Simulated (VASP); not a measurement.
# ZnSi6O16 (a cell with a defect) in VASP: further runs

ZnSi6O16 (a cell with a defect) is run at these levels: PBE; tasks: single point.

Program: VASP 6.6.1. These are calculated values, not measurements. Logs are shortened: lines on timing, memory, paths and dates and some standing lists are left out, and cuts for length are marked.

## 1. The cell of the first run

The cell holds a defect, 23 atoms: a = 8.726 Å, b = 8.726 Å, c = 7.186 Å, α = 65.69°, β = 65.69°, γ = 48.63°.

## 2. Single point, PBE

Contents of INCAR:

```
SYSTEM = ZnSi6O16
PREC = Accurate
ENCUT = 520
EDIFF = 1E-6
ISMEAR = -1
SIGMA = 0.01
LREAL = .FALSE.
LASPH = .TRUE.
NELM = 120
ALGO = Normal
ISIF = 2
LWAVE = .FALSE.
LCHARG = .TRUE.
GGA = PE
LELF = .TRUE.
LVHAR = .TRUE.
NBANDS = 83
NELECT = 136.0
GGA_COMPAT = .FALSE.
```

Contents of KPOINTS:

```
Automatic mesh
0
Gamma
  1 1 1
  0.25 0.25 0.25
```

Contents of POSCAR:

```
ZnSi6O16
1.0
    0.0000000000      5.0813926200      7.0944097500
    5.0813926200      0.0000000000      7.0944097500
    5.0813926200      5.0813926200      0.0000000000
Si Zn O
6 1 16
Direct
    0.2827230531      0.2453620353      0.4689179409
    0.7802436684      0.7102524226      1.0072859872
    0.6111374141      0.1216808446      0.6524545734
    0.3797801756      0.8560749989      0.4037729362
    0.8807600081      0.3667853568      0.8608511332
    0.0012311732      0.0094755667      0.2459965248
    0.3978153948      0.5100385672     -0.0973930275
    0.0656227984      0.3548175349      0.6524274042
    0.5722163759      0.8051483866      0.1987409764
    0.4570697412      0.3301631925      0.7372727263
    1.0056850152      0.8556206417      0.1638447662
    0.4777561797      0.0776725507      0.5988018447
    0.9962381162      0.5608017771      1.0684988141
    0.2055887145      0.8702466642      0.3447655307
    0.7312637687      0.3272713687      0.8536277368
    0.0016590415      0.1972709681      0.0615057292
    0.4454083558      0.6970759784      0.6126508028
    0.2609086316      0.0985987961      0.4089815451
    0.7404515059      0.6003877373      0.9076033929
    0.1871366184      0.8006755108      0.9764266884
    0.7922487861      0.1081428215      0.4327266223
    0.3363291850      0.3840212289      0.2726804372
    0.7463621186      0.9166178073      0.8213148148
```

Potentials or basis: VASP PAW PBE potentials, release 64 (Si, Zn, O).

Run with:

```bash
$ cat potpaw_PBE.64/Si/POTCAR potpaw_PBE.64/Zn/POTCAR potpaw_PBE.64/O/POTCAR > POTCAR
$ mpirun -np 1 vasp_std > vasp.out
```

OUTCAR:

```text
SYSTEM = ZnSi6O16
   PREC = Accurate
   ENCUT = 520
   EDIFF = 1E-6
   ISMEAR = -1
   LREAL = .FALSE.
   LASPH = .TRUE.
   NELM = 120
   ISIF = 2
   GGA = PE
   NELECT = 136.0

 ion  position               nearest neighbor table
   1  0.283  0.245  0.469-  22 1.57  18 1.65  12 1.67   8 1.68   3 2.99   4 3.11
   2  0.780  0.710  0.007-  13 1.55  23 1.66  19 1.66   9 1.66   5 3.04
   3  0.611  0.122  0.652-  10 1.58  23 1.63  12 1.65  21 1.69   1 2.99
   4  0.380  0.856  0.404-  17 1.56  18 1.64   9 1.64  14 1.66   1 3.11
   5  0.881  0.367  0.861-  15 1.58  19 1.64   8 1.67  16 1.68   2 3.04   6 3.07
   6  0.001  0.009  0.246-  14 1.62  16 1.63  11 1.65  21 1.65  20 2.47   5 3.07
   7  0.398  0.510  0.903-  10 2.02  20 2.06  17 2.14  15 2.15  22 2.40
   8  0.066  0.355  0.652-   5 1.67   1 1.68
   9  0.572  0.805  0.199-   4 1.64   2 1.66
  10  0.457  0.330  0.737-   3 1.58   7 2.02
  11  0.006  0.856  0.164-  20 1.52   6 1.65
  12  0.478  0.078  0.599-   3 1.65   1 1.67
  13  0.996  0.561  0.068-   2 1.55
  14  0.206  0.870  0.345-   6 1.62   4 1.66
  15  0.731  0.327  0.854-   5 1.58   7 2.15
  16  0.002  0.197  0.062-   6 1.63   5 1.68
  17  0.445  0.697  0.613-   4 1.56   7 2.14
  18  0.261  0.099  0.409-   4 1.64   1 1.65
  19  0.740  0.600  0.908-   5 1.64   2 1.66
  20  0.187  0.801  0.976-  11 1.52   7 2.06   6 2.47
  21  0.792  0.108  0.433-   6 1.65   3 1.69
  22  0.336  0.384  0.273-   1 1.57   7 2.40
  23  0.746  0.917  0.821-   3 1.63   2 1.66

  LATTYP: Found a body centered tetragonal cell.
 ALAT       =     7.1861743589
 C/A-ratio  =     1.9744607897

  Lattice vectors:

 A1 = (  -5.0813926200,   0.0000000000,   7.0944097500)
 A2 = (   5.0813926200,   0.0000000000,   7.0944097500)
 A3 = (   0.0000000000,   5.0813926200,  -7.0944097500)

Analysis of symmetry for initial positions (statically):
=====================================================================
 Subroutine PRICEL returns:
 Original cell was already a primitive cell.

 Routine SETGRP: Setting up the symmetry group for a
 body centered tetragonal supercell.

 Subroutine GETGRP returns: Found  1 space group operations
 (whereof  1 operations were pure point group operations)
 out of a pool of 16 trial point group operations.

The static configuration has the point symmetry C_1 .

Analysis of symmetry for dynamics (positions and initial velocities):
=====================================================================
 Subroutine PRICEL returns:
 Original cell was already a primitive cell.

 Routine SETGRP: Setting up the symmetry group for a
 body centered tetragonal supercell.

 Subroutine GETGRP returns: Found  1 space group operations
 (whereof  1 operations were pure point group operations)
 out of a pool of 16 trial point group operations.

The dynamic configuration has the point symmetry C_1 .

 Subroutine INISYM returns: Found  1 space group operations
 (whereof  1 operations are pure point group operations),
 and found     1 'primitive' translations

----------------------------------------------------------------------------------------

                                     Primitive cell

  volume of cell :     366.3631

  direct lattice vectors                    reciprocal lattice vectors
     0.000000000  5.081392620  7.094409750    -0.098398222  0.098398222  0.070478027
     5.081392620  0.000000000  7.094409750     0.098398222 -0.098398222  0.070478027
     5.081392620  5.081392620  0.000000000     0.098398222  0.098398222 -0.070478027

  length of vectors
     8.726465531  8.726465531  7.186174359     0.155985809  0.155985809  0.155985809

  position of ions in fractional coordinates (direct lattice)
     0.282723053  0.245362035  0.468917941
     0.780243668  0.710252423  0.007285987
     0.611137414  0.121680845  0.652454573
     0.379780176  0.856074999  0.403772936
     0.880760008  0.366785357  0.860851133
     0.001231173  0.009475567  0.245996525
[... 15 lines left out ...]
     0.336329185  0.384021229  0.272680437
     0.746362119  0.916617807  0.821314815

  ion indices of the primitive-cell ions
   primitive index   ion index
                 1           1
                 2           2
                 3           3
                 4           4
                 5           5
                 6           6
[... 15 lines left out ...]
                22          22
                23          23

----------------------------------------------------------------------------------------

 KPOINTS: Automatic mesh

Automatic generation of k-mesh.
 Grid dimensions read from file:
 generate k-points for:    1    1    1

 Generating k-lattice:

  Cartesian coordinates                     Fractional coordinates (reciprocal lattice)
    -0.098398222  0.098398222  0.070478027     1.000000000  0.000000000  0.000000000
     0.098398222 -0.098398222  0.070478027     0.000000000  1.000000000  0.000000000
[... 47 lines left out ...]
   PSTRESS=    0.0 pullay stress
   NELECT =     136.0000    total number of electrons
   NUPDOWN=      -1.0000    fix difference up-down
   EMIN   =  10.00;   EMAX   =-10.00  energy-range for DOS
   EFERMI =   0.00;   METHOD = LEGACY
   ISMEAR =    -1;   SIGMA  =   0.01  broadening in eV -4-tet -1-fermi 0-gaus
   EFERMI_NEDOS =   21; number of points for ismear=-14 and -15
   IALGO  =     38    algorithm
   IMIX   =      4    mixing-type and parameters
     AMIX     =   0.40;   BMIX     =  1.00
     AMIX_MAG =   1.60;   BMIX_MAG =  1.00
  volume/ion in A,a.u.               =      15.93       107.49
  Fermi-wavevector in a.u.,A,eV,Ry     =   1.176568  2.223392 18.834727  1.384313
  Thomas-Fermi vector in A             =   2.312930
   LORBIT       =      0    0 simple, 1 ext, 2 COOP (PROOUT), +10 PAW based schemes
   GGA     = PE    functional components
   LHFCALC =     F    Hartree Fock is set to
   AEXX    =    0.0000 exact exchange contribution
   IVDW    =     0    specifies the selected vdW correction
   LEPSILON=     F    determine dielectric tensor
   LRPA    =     F    only Hartree local field effects (RPA)
 non-spin polarized calculation
  energy-cutoff  :      520.00
  volume of cell :      366.36
 maximum number of plane-waves:      9873
 NGX is ok and might be reduce to    70
   NGX = 33   NGY = 33   NGZ = 27

 number of electron     135.9999996 magnetization

 Free energy of the ion-electron system (eV)
  ---------------------------------------------------
  ext. energy  EPLUGINS =         0.00000000
  ---------------------------------------------------
  free energy    TOTEN  =      -158.68164455 eV

  energy without entropy =     -158.68164455  energy(sigma->0) =     -158.68164455

 E-fermi :   0.8747     XC(G=0):  -8.2717

 val. band max:        0.6385241077   @ k =   0.0000   0.0000  -0.2500
 cond. band min:       3.9346039924   @ k =   0.2500   0.0000   0.0000
 fundamental gap:      3.2960798847
 Fermi energy:         0.8747211310

 k-point     1 :       0.2500    0.2500    0.2500
  band No.  band energies     occupation
      1     -20.4900      2.00000
      2     -19.9370      2.00000
      3     -19.6575      2.00000
      4     -19.4408      2.00000
      5     -19.3111      2.00000
      6     -19.1142      2.00000
[... 72 lines left out ...]
     79       8.1734      0.00000
     80       8.2767      0.00000

 k-point     2 :       0.2500    0.0000    0.0000
  band No.  band energies     occupation
      1     -20.4881      2.00000
      2     -19.9378      2.00000
      3     -19.6304      2.00000
      4     -19.5542      2.00000
      5     -19.2029      2.00000
      6     -19.1047      2.00000
[... 72 lines left out ...]
     79       8.2335      0.00000
     80       8.2740      0.00000

 k-point     3 :       0.0000    0.0000   -0.2500
  band No.  band energies     occupation
      1     -20.4865      2.00000
      2     -19.9381      2.00000
      3     -19.6401      2.00000
      4     -19.5479      2.00000
      5     -19.1999      2.00000
      6     -19.1060      2.00000
[... 72 lines left out ...]
     79       8.1753      0.00000
     80       8.3567      0.00000

 k-point     4 :       0.0000    0.2500    0.0000
  band No.  band energies     occupation
      1     -20.4939      2.00000
      2     -19.9375      2.00000
      3     -19.5993      2.00000
      4     -19.4890      2.00000
      5     -19.3435      2.00000
      6     -19.0906      2.00000
[... 72 lines left out ...]
     79       8.2056      0.00000
     80       8.3608      0.00000
 [bands above 80 left out]

------------------------ aborting loop because EDIFF is reached ----------------------------------------

  FORCE on cell =-STRESS in cart. coord.  units (eV):
  Direction    XX          YY          ZZ          XY          YZ          ZX
  --------------------------------------------------------------------------------------
  -------------------------------------------------------------------------------------
  Total       13.4654761     25.7149876     20.7107433     -0.8678155      1.9452144      9.4857886
  in kB       58.8871489    112.4566477     90.5721130     -3.7951261      8.5068014     41.4832005
  external PRESSURE =      87.3053032 kB  Pullay stress =       0.0000000 kB

 VOLUME and BASIS-vectors are now :
 -----------------------------------------------------------------------------
  energy-cutoff  :      520.00
  volume of cell :      366.36
      direct lattice vectors                 reciprocal lattice vectors
     0.000000000  5.081392620  7.094409750    -0.098398222  0.098398222  0.070478027
     5.081392620  0.000000000  7.094409750     0.098398222 -0.098398222  0.070478027
     5.081392620  5.081392620  0.000000000     0.098398222  0.098398222 -0.070478027

 POSITION                                       TOTAL-FORCE (eV/Angst)
 -----------------------------------------------------------------------------------
      3.62954      3.81938      3.74645         0.015666     -0.011684     -0.116103
      3.64609      4.00175     10.57419         0.048193     -0.101461     -0.007431
      3.93369      6.42081      5.19891        -0.047302      0.021521      0.014976
      6.40178      3.98154      8.76766        -0.043678     -0.086649      0.004925
      6.23810      8.84981      8.85060         0.028581      0.036214      0.044285
      1.29815      1.25626      0.07596         0.032577      0.029461      0.009764
[... 15 lines left out ...]
      3.33696      3.09462      5.11046        -0.008764     -0.043428      0.096339
      8.83112      7.96598     11.79786        -0.020376     -0.001744     -0.001693
 -----------------------------------------------------------------------------------
    total drift:                               -0.000006     -0.000324      0.001062

  FREE ENERGIE OF THE ION-ELECTRON SYSTEM (eV)
  ---------------------------------------------------
  free  energy   TOTEN  =      -158.6816445503 eV

  energy  without entropy=     -158.6816445503  energy(sigma->0) =     -158.68164455
```

Wall time 4.2 min (1 thread of Intel Xeon 8481C, shared host); peak memory 0.63 GiB.

What came out:

```
Free energy   : -158.6816 eV
Largest force : 0.195 eV/Å
```

Forces in eV/Å, atoms in the order of the input:
```
Si   0.016 -0.012 -0.116
Si   0.048 -0.101 -0.007
Si  -0.047  0.022  0.015
Si  -0.044 -0.087  0.005
Si   0.029  0.036  0.044
Si   0.033  0.029  0.010
Zn  -0.063  0.093  0.159
O   -0.052 -0.050 -0.042
O   -0.014 -0.040  0.022
O   -0.029  0.007  0.018
O    0.070  0.020 -0.117
O    0.030 -0.027 -0.021
O   -0.024  0.112  0.036
O    0.005 -0.001  0.028
O    0.080 -0.036 -0.133
O    0.000 -0.035 -0.003
O   -0.028  0.056 -0.024
O    0.012  0.025 -0.016
O    0.028  0.021  0.017
O   -0.007  0.025  0.067
O   -0.013 -0.011 -0.036
O   -0.009 -0.043  0.096
O   -0.020 -0.002 -0.002
```

Levels at points of the mesh, in eV from the Fermi level:
| k point | band 64 | band 65 | band 66 | band 67 | band 68 | band 69 | band 70 | band 71 | band 72 | band 73 |
| --- | --- | --- | --- | --- | --- | --- | --- | --- | --- | --- |
| (0.25, 0.25, 0.25) | -1.10 | -0.97 | -0.71 | -0.65 | -0.24 | 3.14 | 3.61 | 5.23 | 6.00 | 6.49 |

Caveat: the cell carries a net charge on a neutralising background, which shifts energy and pressure; the cell is charged against a uniform background, so pressure and absolute levels hang on convention.

## 3. Single point, PBE

Contents of INCAR:

```
  PREC = Accurate
  ENCUT = 520
  EDIFF = 1E-6
  ISMEAR = -1
  SIGMA = 0.01
  LREAL = F
  LASPH = T
  NELM = 120
  ALGO = Normal
  ISIF = 2
  LWAVE = F
  LCHARG = T
  GGA = PE
  LELF = T
  LVHAR = T
  NBANDS = 83
  NELECT = 136.0
  GGA_COMPAT = F
```

KPOINTS is that of step 2.

Contents of POSCAR:

```
ZnSi6O16
1.0
    0.0000000000      5.0813926200      7.0944097500
    5.0813926200      0.0000000000      7.0944097500
    5.0813926200      5.0813926200      0.0000000000
Si Zn O
6 1 16
Direct
    0.2867366354      0.2485872511      0.4680654999
    0.7706621226      0.7089091695      1.0120529080
    0.6077124414      0.1293756582      0.6602728300
    0.3677657286      0.8641005306      0.4131593635
    0.8976842171      0.3577497533      0.8505432206
   -0.0084289064      0.0162779032      0.2494862486
    0.2694360727      0.5182601835     -0.0276875813
    0.0856337143      0.3646684408      0.6542203535
    0.5785448345      0.7839105833      0.2213933525
    0.4401203579      0.3324390506      0.7567546831
    0.9875354775      0.8747427762      0.1663800804
    0.4900894755      0.0821505196      0.5820876632
    0.9944936070      0.5629402585      1.0620774517
    0.2013136588      0.8753475814      0.3465932258
    0.7900905082      0.2994952745      0.7960758448
    0.0004774041      0.2023923272      0.0663566363
    0.4220172848      0.7170072831      0.6344438866
    0.2613712448      0.1067449329      0.4037889294
    0.7414581579      0.5924897438      0.9118297551
    0.2038296035      0.7956976651      0.9005318225
    0.7906002476      0.1212223321      0.4471917260
    0.3278688149      0.3920468906      0.2629587839
    0.7295971752      0.9201213233      0.8358905946
```

Potentials or basis: VASP PAW PBE potentials, release 64 (Si, Zn, O).

Run with:

```bash
$ cat potpaw_PBE.64/Si/POTCAR potpaw_PBE.64/Zn/POTCAR potpaw_PBE.64/O/POTCAR > POTCAR
$ mpirun -np 1 vasp_std > vasp.out
```

Run time: 8.3 min. Hardware: 1 thread of Intel Xeon 8481C, shared host; peak memory 0.63 GiB.

Results (log left out):

```
Free energy   : -158.2171 eV
Largest force : 0.138 eV/Å
```

Forces on the atoms (eV/Å):
```
Si  -0.007 -0.019 -0.063
Si   0.042 -0.039 -0.009
Si  -0.026  0.044  0.019
Si  -0.039 -0.069  0.015
Si   0.063  0.051  0.094
Si   0.051  0.047  0.030
Zn  -0.041  0.023  0.008
O   -0.014 -0.010 -0.007
O   -0.004 -0.015 -0.007
O    0.011  0.013 -0.007
O   -0.063 -0.009 -0.055
O    0.015 -0.020  0.011
O   -0.010  0.037 -0.001
O    0.013 -0.018  0.011
O   -0.048 -0.067 -0.111
O   -0.003 -0.028  0.016
O    0.034  0.064 -0.037
O    0.008  0.024  0.005
O   -0.007  0.029 -0.011
O    0.029 -0.023  0.061
O   -0.001  0.008  0.002
O   -0.003 -0.012  0.045
O    0.001 -0.012 -0.009
```

Levels at points of the mesh, in eV from the Fermi level:
| k point | band 64 | band 65 | band 66 | band 67 | band 68 | band 69 | band 70 | band 71 | band 72 | band 73 |
| --- | --- | --- | --- | --- | --- | --- | --- | --- | --- | --- |
| (0.25, 0.25, 0.25) | -1.20 | -0.82 | -0.53 | -0.36 | -0.35 | 1.31 | 3.71 | 5.60 | 6.15 | 6.75 |

Caveat: the cell carries a net charge on a neutralising background, which shifts energy and pressure; the cell is charged against a uniform background, so pressure and absolute levels hang on convention.

## 4. Single point, PBE

Contents of INCAR:

```
SYSTEM = ZnSi6O16
  PREC = Accurate
  ENCUT = 520
  EDIFF = 1E-6
  ISMEAR = -1
  SIGMA = 0.01
  LREAL = .False.
  LASPH = .True.
  NELM = 120
  ALGO = Normal
  ISIF = 2
  LWAVE = .False.
  LCHARG = .False.
  GGA = PE
  NELECT = 136.0
  NBANDS = 83
  GGA_COMPAT = .False.
```

KPOINTS is that of step 3.

Contents of POSCAR:

```
ZnSi6O16
1.0
    0.0000000000      5.0813926200      7.0944097500
    5.0813926200      0.0000000000      7.0944097500
    5.0813926200      5.0813926200      0.0000000000
Si Zn O
6 1 16
Direct
    0.3142453917      0.2147742353      0.4805530626
    0.7829177573      0.7112563000      0.9928367799
    0.5972901190      0.1466274422      0.6913696027
    0.3792024151      0.8497991942      0.3724002036
    0.8852990260      0.3668364318      0.8489444500
   -0.0715294927      0.0721732390      0.2850180146
    0.2598376299      0.5154185498     -0.0042439183
    0.1089620122      0.2747110623      0.6715387869
    0.5670575463      0.7520414809      0.1728762240
    0.4010751461      0.3232576992      0.8148917083
    0.9029422461      0.9297872491      0.2437186076
    0.5081872080      0.0809267772      0.5972319989
    0.9768092629      0.5789630126      1.0953516165
    0.1603950312      0.9426063849      0.3373990165
    0.7286539361      0.3527658395      0.8205947815
   -0.0643110763      0.2551041158      0.0882312905
    0.4395698972      0.6551249786      0.5754703459
    0.3675482496      0.0355904329      0.3901456127
    0.8070177862      0.6062238157      0.8291386027
    0.2656227069      0.7448080763      0.7577916185
    0.7557950699      0.1888953605      0.4888660836
    0.3055301569      0.3969147506      0.2913997060
    0.7394656788      0.9345454678      0.8536550669
```

Run with:

```bash
$ cat potpaw_PBE.64/Si/POTCAR potpaw_PBE.64/Zn/POTCAR potpaw_PBE.64/O/POTCAR > POTCAR
$ mpirun -np 1 vasp_std > vasp.out
```

Wall time 5.7 min (1 thread of Intel Xeon 8481C, shared host); peak memory 0.61 GiB.

It converged, with:

```
Free energy   : -158.7288 eV
Largest force : 0.318 eV/Å
```

Forces in eV/Å, atoms in the order of the input:
```
Si  -0.044 -0.009 -0.066
Si   0.036 -0.023 -0.033
Si  -0.011  0.030  0.005
Si   0.011 -0.016  0.057
Si   0.007  0.047  0.092
Si   0.026  0.057  0.145
Zn   0.010  0.016  0.034
O    0.036 -0.081  0.055
O    0.070  0.003  0.086
O   -0.105  0.015  0.018
O   -0.179 -0.022 -0.096
O    0.009 -0.051 -0.002
O   -0.030  0.038 -0.013
O   -0.048  0.030 -0.096
O   -0.020 -0.040 -0.096
O   -0.056  0.021  0.026
O   -0.051  0.087  0.057
O    0.096 -0.089 -0.070
O    0.031  0.041 -0.104
O    0.314  0.051 -0.003
O   -0.082 -0.015 -0.023
O   -0.004 -0.034  0.080
O   -0.013 -0.059 -0.052
```

Levels at points of the mesh, in eV from the Fermi level:
```csv
k point,band 66,band 67,band 68,band 69,band 70,band 71
"(0.25, 0.25, 0.25)",-0.73,-0.65,-0.30,3.08,3.66,5.38
```

Caveat: the cell carries a net charge on a neutralising background, which shifts energy and pressure; the cell is charged against a uniform background, so pressure and absolute levels hang on convention.
